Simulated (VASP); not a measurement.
Set up this calculation in VASP 6.6.1, as the native input.

```yaml
Task: single point
Functional: PBE
Potentials_or_basis: VASP PAW PBE potentials, release 64 (Ta_pv)
Cutoff: 500 eV
k_mesh: 14 × 14 × 14
Occupations: gaussian, width 0.1 eV
Spin: no spin polarisation
Dipole_correction: no
Further_INCAR_settings: ALGO = Normal; EDIFF = 1e-06; NBANDS = 12
```

The structure of Ta lies in POSCAR:

```
Ta
1.0
   -1.6512800000      1.6512800000      1.6512800000
    1.6512800000     -1.6512800000      1.6512800000
    1.6512800000      1.6512800000     -1.6512800000
Ta
1
Direct
    0.0000000000      0.0000000000      0.0000000000
```

The input as run:

INCAR

```
  ALGO = Normal
  EDIFF = 1E-6
  ENCUT = 500
  GGA = PE
  GGA_COMPAT = F
  ISIF = 2
  ISMEAR = 0
  LASPH = T
  LCHARG = F
  LREAL = F
  LWAVE = F
  NBANDS = 12
  NELM = 120
  PREC = Accurate
  SIGMA = 0.1
```

KPOINTS

```
k-points
0
Gamma
  14 14 14
```

Potentials or basis: VASP PAW PBE potentials, release 64 (Ta_pv).

Launch:

```console
$ cat potpaw_PBE.64/Ta_pv/POTCAR > POTCAR
$ mpirun -np 1 vasp_std > vasp.out
```

It gave:

```yaml
Pressure: 3.2 GPa
Band_gap_on_the_k_mesh: zero (an odd number of electrons rules out a gap without spin polarisation)
```

Caveat: the cell stands under pressure; spin-orbit coupling is left out, which moves the levels of the heavy elements.

Wall time 14 s on 1 thread of Intel Xeon 8481C, on a shared host, peak memory 0.15 GiB.
